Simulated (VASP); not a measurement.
# SnSe2 (P-3m1) in VASP: G0W0 quasiparticle levels with PBEsol

Aim: the G0W0 quasiparticle levels of SnSe2 with PBEsol.

Everything below comes from runs of VASP 6.6.1. Logs are shortened: lines on timing, memory, paths and dates and some standing lists are left out, and cuts for length are marked.

**1. The cell of the first run**

It takes space group P-3m1 (No. 164, trigonal). Conventional cell: a = 3.811 Å, b = 3.811 Å, c = 6.136 Å, α = 90.00°, β = 90.00°, γ = 120.00°. Sn (site symmetry -3m) has 6 Se at 2.68 Å within 3.5 Å. Within 3.5 Å of Se (site symmetry 3m) lie 3 Sn at 2.68 Å.

**2. G0W0 quasiparticle levels, PBEsol**

POSCAR reads:

```
SnSe2
1.0
    3.8109999978      0.0000000000      0.0000000000
   -1.9054999989      3.3004228119      0.0000000000
    0.0000000000      0.0000000000      6.1360000000
Sn Se
1 2
Direct
    0.0000000000      0.0000000000      0.0000000000
    0.3333333333      0.6666666667      0.2490000000
    0.6666666667      0.3333333333      0.7510000000
```

INCAR.step1 reads:

```
SYSTEM = SnSe2
PREC = Accurate
ENCUT = 500
EDIFF = 1E-8
ISMEAR = 0
SIGMA = 0.01
LREAL = .FALSE.
LASPH = .TRUE.
NELM = 80
ALGO = Normal
LWAVE = .TRUE.
LCHARG = .FALSE.
GGA = PS
```

INCAR.step2 reads:

```
SYSTEM = SnSe2
PREC = Accurate
ENCUT = 500
EDIFF = 1E-8
ISMEAR = 0
SIGMA = 0.01
LREAL = .FALSE.
LASPH = .TRUE.
NELM = 1
ALGO = Exact
LWAVE = .TRUE.
LCHARG = .FALSE.
GGA = PS
NBANDS = 113
LOPTICS = .TRUE.
ISTART = 1
```

INCAR.step3 reads:

```
SYSTEM = SnSe2
PREC = Accurate
ENCUT = 500
EDIFF = 1E-8
ISMEAR = 0
SIGMA = 0.01
LREAL = .FALSE.
LASPH = .TRUE.
ALGO = EVGW0
LWAVE = .FALSE.
LCHARG = .FALSE.
GGA = PS
NELMGW = 1
NBANDS = 113
ENCUTGW = 100.0
NOMEGA = 48
PRECFOCK = Fast
ISTART = 1
NBANDSGW = 21
```

KPOINTS reads:

```
regular mesh
0
G
  4 4 2
  0 0 0
```

Potentials or basis: VASP PAW PBE potentials, release 64 (Sn_d_GW, Se_GW).

The run is started by

```
$ cat potpaw_PBE.64/Sn_d_GW/POTCAR potpaw_PBE.64/Se_GW/POTCAR > POTCAR
$ cp INCAR.step1 INCAR
$ mpirun -np 1 vasp_std > vasp.out
$ cp INCAR.step2 INCAR
$ mpirun -np 1 vasp_std > vasp.out
$ cp INCAR.step3 INCAR
$ mpirun -np 1 vasp_std > vasp.out
```

OUTCAR:

```text
SYSTEM = SnSe2
   PREC = Accurate
   ENCUT = 500
   EDIFF = 1E-8
   ISMEAR = 0
   LREAL = .FALSE.
   LASPH = .TRUE.
   GGA = PS
   NELMGW = 1
   ENCUTGW = 100.0
   PRECFOCK = Fast
   ISTART = 1

 ion  position               nearest neighbor table
   1  0.000  0.000  0.000-   2 2.68   3 2.68   2 2.68   3 2.68   3 2.68   2 2.68
   2  0.333  0.667  0.249-   1 2.68   1 2.68   1 2.68
   3  0.667  0.333  0.751-   1 2.68   1 2.68   1 2.68

  LATTYP: Found a hexagonal cell.
 ALAT       =     3.8109999978
 C/A-ratio  =     1.6100760964

  Lattice vectors:

 A1 = (   3.8109999978,   0.0000000000,   0.0000000000)
 A2 = (  -1.9054999989,   3.3004228119,   0.0000000000)
 A3 = (   0.0000000000,   0.0000000000,   6.1360000000)

Analysis of symmetry for initial positions (statically):
=====================================================================
 Subroutine PRICEL returns:
 Original cell was already a primitive cell.

 Routine SETGRP: Setting up the symmetry group for a
 hexagonal supercell.

 Subroutine GETGRP returns: Found 12 space group operations
 (whereof 12 operations were pure point group operations)
 out of a pool of 24 trial point group operations.

The static configuration has the point symmetry D_3d.

Analysis of symmetry for dynamics (positions and initial velocities):
=====================================================================
 Subroutine PRICEL returns:
 Original cell was already a primitive cell.

 Routine SETGRP: Setting up the symmetry group for a
 hexagonal supercell.

 Subroutine GETGRP returns: Found 12 space group operations
 (whereof 12 operations were pure point group operations)
 out of a pool of 24 trial point group operations.

The dynamic configuration has the point symmetry D_3d.

 Subroutine INISYM returns: Found 12 space group operations
 (whereof 12 operations are pure point group operations),
 and found     1 'primitive' translations

----------------------------------------------------------------------------------------

                                     Primitive cell

  volume of cell :      77.1781

  direct lattice vectors                    reciprocal lattice vectors
     3.810999998  0.000000000  0.000000000     0.262398321  0.151495741  0.000000000
    -1.905499999  3.300422812  0.000000000     0.000000000  0.302991482  0.000000000
[... 38 lines left out ...]
 ===========================================

 Found      8 irreducible k-points:

 Following reciprocal coordinates:
            Coordinates               Weight
  0.000000  0.000000  0.000000      1.000000
  0.250000  0.000000  0.000000      6.000000
  0.500000  0.000000  0.000000      3.000000
  0.250000  0.250000  0.000000      6.000000
  0.000000  0.000000  0.500000      1.000000
  0.250000  0.000000  0.500000      6.000000
  0.500000  0.000000  0.500000      3.000000
  0.250000  0.250000  0.500000      6.000000
   k-points           NKPTS =      8   k-points in BZ     NKDIM =     32   number of bands    NBANDS=    113
   number of dos      NEDOS =    301   number of ions     NIONS =      3
   total plane-waves  NPLWV =  37632
   dimension x,y,z NGX =    28 NGY =   28 NGZ =   48
   dimension x,y,z NGXF=    56 NGYF=   56 NGZF=   96
   ions per type =               1   2
   NGX,Y,Z   is equivalent  to a cutoff of  12.21, 12.21, 13.00 a.u.
   NGXF,Y,Z  is equivalent  to a cutoff of  24.43, 24.43, 26.01 a.u.
 SYSTEM =  SnSe2
   PREC   = accura    normal or accurate (medium, high low for compatibility)
   ISTART =      1    job   : 0-new  1-cont  2-samecut
   ICHARG =      0    charge: 1-file 2-atom 10-const
   ISPIN  =      1    spin polarized calculation?
   LNONCOLLINEAR =      F non collinear calculations
   LSORBIT =      F    spin-orbit coupling
   LASPH  =      T    aspherical Exc in radial PAW
   ENCUT  =  500.0 eV  36.75 Ry    6.06 a.u.   6.95  6.95 11.19*2*pi/ulx,y,z
   NELM   =     60;   NELMIN=  2; NELMDL=  0     # of ELM steps
   EDIFF  = 0.1E-07   stopping-criterion for ELM
   LREAL  =      F    real-space projection
   EDIFFG = 0.1E-06   stopping-criterion for IOM
   NSW    =      0    number of steps for IOM
   IBRION =     -1    ionic relax: 0-MD 1-quasi-New 2-CG
   NFREE  =      0    steps in history (QN), initial steepest desc. (CG)
   ISIF   =      0    stress and relaxation
   ISYM   =      3    0-nonsym 1-usesym 2-fastsym
   POTIM  = 0.5000    time-step for ionic-motion
   TEBEG  =    0.0;   TEEND  =   0.0 temperature during run
   PSTRESS=    0.0 pullay stress
   NELECT =      26.0000    total number of electrons
   NUPDOWN=      -1.0000    fix difference up-down
   EMIN   =  10.00;   EMAX   =-10.00  energy-range for DOS
   EFERMI =   0.00;   METHOD = LEGACY
   ISMEAR =     0;   SIGMA  =   0.01  broadening in eV -4-tet -1-fermi 0-gaus
   EFERMI_NEDOS =   21; number of points for ismear=-14 and -15
   IALGO  =     38    algorithm
   IMIX   =      4    mixing-type and parameters
     AMIX     =   0.40;   BMIX     =  1.00
     AMIX_MAG =   1.60;   BMIX_MAG =  1.00
  volume/ion in A,a.u.               =      25.73       173.61
  Fermi-wavevector in a.u.,A,eV,Ry     =   1.139116  2.152617 17.654722  1.297585
  Thomas-Fermi vector in A             =   2.275820
   LORBIT       =      0    0 simple, 1 ext, 2 COOP (PROOUT), +10 PAW based schemes
   GGA     = PS    functional components
   LHFCALC =     T    Hartree Fock is set to
   PRECFOCK=fast      Normal, Fast or Accurate (Low or Medium for compatibility)
   ENCUT4O =  -1.0   cutoff for four orbital integrals eV
   NKREDX  =     1    reduce k-point grid by
   NKREDY  =     1    reduce k-point grid by
   NKREDZ  =     1    reduce k-point grid by
   AEXX    =    1.0000 exact exchange contribution
   HFSCREEN=    0.0000 screening length (either q_TF or 0.3 A-1)
   HFSCREENC=   0.0000 screening length for correlation (either q_TF or 0.3 A-1)
   ENCUTFOCK=  -1.0 apply spherical cutoff to Coloumb kernel
   IVDW    =     0    specifies the selected vdW correction
   LEPSILON=     F    determine dielectric tensor
   LRPA    =     F    only Hartree local field effects (RPA)
   LRPAFORCE           =     F    calculate RPA forces
   ENCUTGW             = 100.0    cutoff for response function in eV
   ENCUTGWSOFT         =  80.0    soft cutoff for Coulomb kernel in GW response function in eV
   ENCUTLF             =  -1.0    cutoff for local field effects
   NELMGW              =     1    number of iterations in solving QP/BSE equation
   NELMHF              =     1    number of iterations in the inner HF iteration
   NKREDLFX            =     1    NKREDLFY  =   1   NKREDLFZ  =   1
 non-spin polarized calculation
 Gauss-broadening in eV      SIGMA  =   0.01
  energy-cutoff  :      500.00
  volume of cell :       77.18
 maximum number of plane-waves:      1977
 NGX is ok and might be reduce to    28
  NGX = 16; NGY = 16; NGZ = 28
   NGX = 13   NGY = 13   NGZ = 23
 maximum number of plane-waves:       180
 NGX is ok and might be reduce to    14

 QP shifts <psi_nk| G(iteration)W_0 |psi_nk>: iteration 1
 for sc-GW calculations column KS-energies equals QP-energies in previous step
 and V_xc(KS)=  KS-energies - (<T + V_ion + V_H > + <T+V_H+V_ion>^1  + <V_x>^1)

 k-point   1 :       0.0000    0.0000    0.0000
  band No.  KS-energies  QP-energies   sigma(KS)   V_xc(KS)     V^pw_x(r,r')   Z            occupation Imag(sigma)

      1     -17.9689     -20.1258     -20.5435     -17.4479     -27.1343       0.6967       2.0000       0.4862
      2     -17.9689     -20.1258     -20.5435     -17.4479     -27.1343       0.6967       2.0000       0.4862
      3     -17.9351     -20.0584     -20.4928     -17.4201     -26.9970       0.6910       2.0000       0.4253
      4     -17.9164     -20.0540     -20.5274     -17.4523     -27.0334       0.6951       2.0000       0.4260
      5     -17.9164     -20.0540     -20.5274     -17.4523     -27.0334       0.6951       2.0000       0.4260
      6     -10.7934     -10.8286     -12.2495     -12.1962     -19.7365       0.6613       2.0000       1.5180
[... 188 lines left out ...]
     20      11.7462      11.9660      -8.2968      -8.5828      -3.6176       0.7686       0.0000      -0.2470
     21      12.5259      12.8478      -8.9266      -9.3486      -4.1246       0.7628       0.0000      -0.2899
```

OUTCAR.step1:

```text
SYSTEM = SnSe2
   PREC = Accurate
   ENCUT = 500
   EDIFF = 1E-8
   ISMEAR = 0
   LREAL = .FALSE.
[... 367 lines left out ...]
      0.00000      0.00000      0.00000         0.000000      0.000000      0.000000
     -0.00000      2.20028      1.52786        -0.000000      0.000000      0.562473
      1.90550      1.10014      4.60814        -0.000000     -0.000000     -0.562473
 -----------------------------------------------------------------------------------
    total drift:                                0.000000      0.000000     -0.000000

  FREE ENERGIE OF THE ION-ELECTRON SYSTEM (eV)
  ---------------------------------------------------
  free  energy   TOTEN  =       -12.8607588292 eV

  energy  without entropy=      -12.8607588292  energy(sigma->0) =      -12.86075883
```

It took 12 min on 1 thread of Intel Xeon 8259CL, shared host; peak memory 0.96 GiB.

Results:

* Quasiparticle gap: 1.37 eV
* Least direct quasiparticle gap: 1.69 eV
* Band gap of the starting levels on the mesh: 0.81 eV
* Least direct gap of the starting levels on the mesh: 0.98 eV

Caveat: the k points lie up to 0.51 Å⁻¹ apart; bands, screening cutoff and mesh are small and nothing is extrapolated, so the quasiparticle values aren't converged; spin-orbit coupling is left out, which moves the levels of the heavy elements.
